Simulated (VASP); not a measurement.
# TiSe2 (P-3m1) in VASP: single point with PBE+U

Aim: the single point of TiSe2 with PBE+U.

Everything below comes from runs of VASP 6.6.1. Logs are shortened: lines on timing, memory, paths and dates and some standing lists are left out, and cuts for length are marked.

### 1 The cell of the first run

It takes space group P-3m1 (No. 164, trigonal). Conventional cell: a = 3.536 Å, b = 3.536 Å, c = 6.004 Å, α = 90.00°, β = 90.00°, γ = 120.00°. Se (site symmetry 3m) has 3 Ti at 2.55 Å within 3.4 Å. Ti (site symmetry -3m) has 6 Se at 2.55 Å within 3.4 Å.

### 2 Single point, PBE+U

Contents of INCAR:

```
  PREC = Accurate
  ENCUT = 500
  EDIFF = 1E-6
  ISMEAR = 0
  SIGMA = 0.01
  LREAL = F
  LASPH = T
  NELM = 200
  ALGO = Normal
  ISIF = 2
  LWAVE = F
  LCHARG = F
  LMAXMIX = 4
  LDAU = T
  LDAUTYPE = 2
  LDAUL = -1 2
  LDAUU = 0 6.2
  LDAUJ = 0 0
  LDAUPRINT = 1
  GGA = PE
  NBANDS = 19
  GGA_COMPAT = F
```

Contents of KPOINTS:

```
Automatic mesh
0
Gamma
  9 9 5
```

Contents of POSCAR:

```
TiSe2
1.0
    3.5360000000      0.0000000000      0.0000000000
   -1.7680000000      3.0622658278      0.0000000000
    0.0000000000      0.0000000000      6.0040000000
Se Ti
2 1
Direct
    0.6666666667      0.3333333333      0.7448000000
    0.3333333333      0.6666666667      0.2552000000
    0.0000000000      0.0000000000      0.0000000000
```

Potentials or basis: VASP PAW PBE potentials, release 64 (Se, Ti_sv).

On the command line:

```sh
$ cat potpaw_PBE.64/Se/POTCAR potpaw_PBE.64/Ti_sv/POTCAR > POTCAR
$ mpirun -np 1 vasp_std > vasp.out
```

OUTCAR:

```text
PREC = Accurate
   ENCUT = 500
   EDIFF = 1E-6
   ISMEAR = 0
   LREAL = F
   LASPH = T
   NELM = 200
   ISIF = 2
   GGA = PE

 ion  position               nearest neighbor table
   1  0.667  0.333  0.745-   3 2.55   3 2.55   3 2.55
   2  0.333  0.667  0.255-   3 2.55   3 2.55   3 2.55
   3  0.000  0.000  0.000-   1 2.55   2 2.55   1 2.55   2 2.55   1 2.55   2 2.55

  LATTYP: Found a hexagonal cell.
 ALAT       =     3.5360000000
 C/A-ratio  =     1.6979638009

  Lattice vectors:

 A1 = (   3.5360000000,   0.0000000000,   0.0000000000)
 A2 = (  -1.7680000000,   3.0622658278,   0.0000000000)
 A3 = (   0.0000000000,   0.0000000000,   6.0040000000)

Analysis of symmetry for initial positions (statically):
=====================================================================
 Subroutine PRICEL returns:
 Original cell was already a primitive cell.

 Routine SETGRP: Setting up the symmetry group for a
 hexagonal supercell.

 Subroutine GETGRP returns: Found 12 space group operations
 (whereof 12 operations were pure point group operations)
 out of a pool of 24 trial point group operations.

The static configuration has the point symmetry D_3d.

Analysis of symmetry for dynamics (positions and initial velocities):
=====================================================================
 Subroutine PRICEL returns:
 Original cell was already a primitive cell.

 Routine SETGRP: Setting up the symmetry group for a
 hexagonal supercell.

 Subroutine GETGRP returns: Found 12 space group operations
 (whereof 12 operations were pure point group operations)
 out of a pool of 24 trial point group operations.

The dynamic configuration has the point symmetry D_3d.

 Subroutine INISYM returns: Found 12 space group operations
 (whereof 12 operations are pure point group operations),
 and found     1 'primitive' translations

----------------------------------------------------------------------------------------

                                     Primitive cell

  volume of cell :      65.0123

  direct lattice vectors                    reciprocal lattice vectors
     3.536000000  0.000000000  0.000000000     0.282805430  0.163277791  0.000000000
    -1.768000000  3.062265828  0.000000000     0.000000000  0.326555582  0.000000000
     0.000000000  0.000000000  6.004000000     0.000000000  0.000000000  0.166555630

  length of vectors
     3.536000000  3.536000000  6.004000000     0.326555582  0.326555582  0.166555630

  position of ions in fractional coordinates (direct lattice)
     0.666666667  0.333333333  0.744800000
     0.333333333  0.666666667  0.255200000
     0.000000000  0.000000000  0.000000000

  ion indices of the primitive-cell ions
   primitive index   ion index
                 1           1
                 2           2
                 3           3

----------------------------------------------------------------------------------------

 KPOINTS: Automatic mesh

Automatic generation of k-mesh.
 Grid dimensions read from file:
 generate k-points for:    9    9    5

 Generating k-lattice:

  Cartesian coordinates                     Fractional coordinates (reciprocal lattice)
     0.031422826  0.018141977  0.000000000     0.111111111  0.000000000  0.000000000
     0.000000000  0.036283954  0.000000000     0.000000000  0.111111111  0.000000000
     0.000000000  0.000000000  0.033311126     0.000000000  0.000000000  0.200000000

[... 40 lines left out ...]
   total plane-waves  NPLWV =  37632
   dimension x,y,z NGX =    28 NGY =   28 NGZ =   48
   dimension x,y,z NGXF=    56 NGYF=   56 NGZF=   96
   ions per type =               2   1
   NGX,Y,Z   is equivalent  to a cutoff of  13.16, 13.16, 13.29 a.u.
   NGXF,Y,Z  is equivalent  to a cutoff of  26.33, 26.33, 26.58 a.u.
 SYSTEM =  unknown system
   PREC   = accura    normal or accurate (medium, high low for compatibility)
   ISTART =      0    job   : 0-new  1-cont  2-samecut
   ICHARG =      2    charge: 1-file 2-atom 10-const
   ISPIN  =      1    spin polarized calculation?
   LNONCOLLINEAR =      F non collinear calculations
   LSORBIT =      F    spin-orbit coupling
   LASPH  =      T    aspherical Exc in radial PAW
   ENCUT  =  500.0 eV  36.75 Ry    6.06 a.u.   6.45  6.45 10.95*2*pi/ulx,y,z
   NELM   =    200;   NELMIN=  2; NELMDL= -5     # of ELM steps
   EDIFF  = 0.1E-05   stopping-criterion for ELM
   LREAL  =      F    real-space projection
   EDIFFG = 0.1E-04   stopping-criterion for IOM
   NSW    =      0    number of steps for IOM
   IBRION =     -1    ionic relax: 0-MD 1-quasi-New 2-CG
   NFREE  =      0    steps in history (QN), initial steepest desc. (CG)
   ISIF   =      2    stress and relaxation
   ISYM   =      2    0-nonsym 1-usesym 2-fastsym
   POTIM  = 0.5000    time-step for ionic-motion
   TEBEG  =    0.0;   TEEND  =   0.0 temperature during run
   PSTRESS=    0.0 pullay stress
   NELECT =      24.0000    total number of electrons
   NUPDOWN=      -1.0000    fix difference up-down
   EMIN   =  10.00;   EMAX   =-10.00  energy-range for DOS
   EFERMI =   0.00;   METHOD = LEGACY
   ISMEAR =     0;   SIGMA  =   0.01  broadening in eV -4-tet -1-fermi 0-gaus
   EFERMI_NEDOS =   21; number of points for ismear=-14 and -15
   IALGO  =     38    algorithm
   IMIX   =      4    mixing-type and parameters
     AMIX     =   0.40;   BMIX     =  1.00
     AMIX_MAG =   1.60;   BMIX_MAG =  1.00
  volume/ion in A,a.u.               =      21.67       146.24
  Fermi-wavevector in a.u.,A,eV,Ry     =   1.174393  2.219280 18.765127  1.379198
  Thomas-Fermi vector in A             =   2.310790
   LORBIT       =      0    0 simple, 1 ext, 2 COOP (PROOUT), +10 PAW based schemes
 LDA+U is selected, type is set to LDAUTYPE =  2
   angular momentum for each species LDAUL =    -1    2
   U (eV)           for each species LDAUU =   0.0  6.2
   J (eV)           for each species LDAUJ =   0.0  0.0
   GGA     = PE    functional components
   LHFCALC =     F    Hartree Fock is set to
   AEXX    =    0.0000 exact exchange contribution
   IVDW    =     0    specifies the selected vdW correction
   LEPSILON=     F    determine dielectric tensor
   LRPA    =     F    only Hartree local field effects (RPA)
 non-spin polarized calculation
 Gauss-broadening in eV      SIGMA  =   0.01
  energy-cutoff  :      500.00
  volume of cell :       65.01
 maximum number of plane-waves:      1678
 NGX is ok and might be reduce to    28
   NGX = 13   NGY = 13   NGZ = 21

atom =   3  type =  2  l = 2

 onsite density matrix

spin component  1

  0.1391  0.0000 -0.0000 -0.1029 -0.0000
  0.0000  0.2330 -0.0000 -0.0000 -0.1029
 -0.0000 -0.0000  0.0622  0.0000  0.0000
 -0.1029 -0.0000  0.0000  0.2330 -0.0000
 -0.0000 -0.1029  0.0000 -0.0000  0.1391

spin component  2

  0.1391  0.0000 -0.0000 -0.1029 -0.0000
  0.0000  0.2330 -0.0000 -0.0000 -0.1029
 -0.0000 -0.0000  0.0622  0.0000  0.0000
 -0.1029 -0.0000  0.0000  0.2330 -0.0000
 -0.0000 -0.1029  0.0000 -0.0000  0.1391

 occupancies and eigenvectors

  o =  0.0622  v = -0.0000  0.0000 -1.0000 -0.0000  0.0000  0.0000  0.0000  0.0000  0.0000  0.0000      0.0000  0.0000  0.0000  0.0000  0.0000  0.0000  0.0000  0.0000  0.0000  0.0000
  o =  0.0622  v =  0.0000  0.0000  0.0000  0.0000  0.0000 -0.0000  0.0000 -1.0000 -0.0000  0.0000      0.0000  0.0000  0.0000  0.0000  0.0000  0.0000  0.0000  0.0000  0.0000  0.0000
  o =  0.0729  v =  0.8411 -0.0000 -0.0000  0.5409 -0.0000  0.0000  0.0000  0.0000  0.0000  0.0000      0.0000  0.0000  0.0000  0.0000  0.0000  0.0000  0.0000  0.0000  0.0000  0.0000
  o =  0.0729  v =  0.0000  0.0000  0.0000  0.0000  0.0000  0.8411 -0.0000 -0.0000  0.5409 -0.0000      0.0000  0.0000  0.0000  0.0000  0.0000  0.0000  0.0000  0.0000  0.0000  0.0000
  o =  0.0729  v = -0.0000 -0.5409 -0.0000 -0.0000 -0.8411  0.0000  0.0000  0.0000  0.0000  0.0000      0.0000  0.0000  0.0000  0.0000  0.0000  0.0000  0.0000  0.0000  0.0000  0.0000
  o =  0.0729  v =  0.0000  0.0000  0.0000  0.0000  0.0000 -0.0000 -0.5409 -0.0000 -0.0000 -0.8411      0.0000  0.0000  0.0000  0.0000  0.0000  0.0000  0.0000  0.0000  0.0000  0.0000
  o =  0.2992  v =  0.0000  0.0000  0.0000  0.0000  0.0000 -0.5409 -0.0000  0.0000  0.8411  0.0000      0.0000  0.0000  0.0000  0.0000  0.0000  0.0000  0.0000  0.0000  0.0000  0.0000
  o =  0.2992  v = -0.5409 -0.0000  0.0000  0.8411  0.0000  0.0000  0.0000  0.0000  0.0000  0.0000      0.0000  0.0000  0.0000  0.0000  0.0000  0.0000  0.0000  0.0000  0.0000  0.0000
  o =  0.2992  v =  0.0000  0.0000  0.0000  0.0000  0.0000  0.0000 -0.8411  0.0000 -0.0000  0.5409      0.0000  0.0000  0.0000  0.0000  0.0000  0.0000  0.0000  0.0000  0.0000  0.0000
  o =  0.2992  v =  0.0000 -0.8411  0.0000 -0.0000  0.5409  0.0000  0.0000  0.0000  0.0000  0.0000      0.0000  0.0000  0.0000  0.0000  0.0000  0.0000  0.0000  0.0000  0.0000  0.0000

 number of electron      24.0000001 magnetization

 Free energy of the ion-electron system (eV)
  ---------------------------------------------------
  ext. energy  EPLUGINS =         0.00000000
  ---------------------------------------------------
  free energy    TOTEN  =       -14.02936032 eV

  energy without entropy =      -14.02936032  energy(sigma->0) =      -14.02936032

 E-fermi :   5.4694     XC(G=0):  -9.9978

 val. band max:        5.4351914426   @ k =   0.0000   0.0000   0.0000
 cond. band min:       5.5050375431   @ k =   0.0000   0.4444   0.4000
 fundamental gap:      0.0698461004
 Fermi energy:         5.4693600941

 k-point     1 :       0.0000    0.0000    0.0000
  band No.  band energies     occupation
      1     -54.3181      2.00000
      2     -30.4659      2.00000
      3     -30.4659      2.00000
      4     -30.4626      2.00000
      5      -9.0190      2.00000
      6      -7.5429      2.00000
[... 505 lines left out ...]
      6      -7.3601      2.00000
[... 11 lines left out ...]
     18      11.9429      0.00000
     19      12.4241      0.00000

 [... further k-points ...]

------------------------ aborting loop because EDIFF is reached ----------------------------------------

  FORCE on cell =-STRESS in cart. coord.  units (eV):
  Direction    XX          YY          ZZ          XY          YZ          ZX
  --------------------------------------------------------------------------------------
  -------------------------------------------------------------------------------------
  Total        3.0284346      3.0284346      2.5273904     -0.0000000     -0.0000000      0.0000000
  in kB       74.6333525     74.6333525     62.2855189     -0.0000000     -0.0000000      0.0000000
  external PRESSURE =      70.5174080 kB  Pullay stress =       0.0000000 kB

 VOLUME and BASIS-vectors are now :
 -----------------------------------------------------------------------------
  energy-cutoff  :      500.00
  volume of cell :       65.01
      direct lattice vectors                 reciprocal lattice vectors
     3.536000000  0.000000000  0.000000000     0.282805430  0.163277791  0.000000000
    -1.768000000  3.062265828  0.000000000     0.000000000  0.326555582  0.000000000
     0.000000000  0.000000000  6.004000000     0.000000000  0.000000000  0.166555630

 POSITION                                       TOTAL-FORCE (eV/Angst)
 -----------------------------------------------------------------------------------
      1.76800      1.02076      4.47178        -0.000000      0.000000     -0.403630
     -0.00000      2.04151      1.53222         0.000000     -0.000000      0.403630
      0.00000      0.00000      0.00000        -0.000000      0.000000      0.000000
 -----------------------------------------------------------------------------------
    total drift:                                0.000000     -0.000000     -0.000000

  FREE ENERGIE OF THE ION-ELECTRON SYSTEM (eV)
  ---------------------------------------------------
  free  energy   TOTEN  =       -14.0293603213 eV

  energy  without entropy=      -14.0293603208  energy(sigma->0) =      -14.02936032
```

Run time: 56 s. Hardware: 1 thread of AMD EPYC 7R43 (Zen 3), shared host; peak memory 0.18 GiB.

What came out:

| Item | Value |
| --- | --- |
| Free energy | -14.0294 eV |
| Pressure | 7.1 GPa |
| Largest force | 0.404 eV/Å |
| Band gap on the k mesh | 0.07 eV (least direct gap 0.71 eV) |

Forces on the atoms (eV/Å):
```
Se   0.000  0.000 -0.404
Se   0.000  0.000  0.404
Ti   0.000  0.000  0.000
```

Eigenvalues of the final occupation matrices:
| site | spin | trace | eigenvalues |
| --- | --- | --- | --- |
| site 3 d | 1 | 0.81 | 0.06 0.07 0.07 0.30 0.30 |
| site 3 d | 2 | 0.81 | 0.06 0.07 0.07 0.30 0.30 |

Caveat: the cell stands under pressure; this functional lacks dispersion, which binds layers or chains, so the pressure and a relaxed spacing across them are unreliable. A k mesh can miss the band edges.
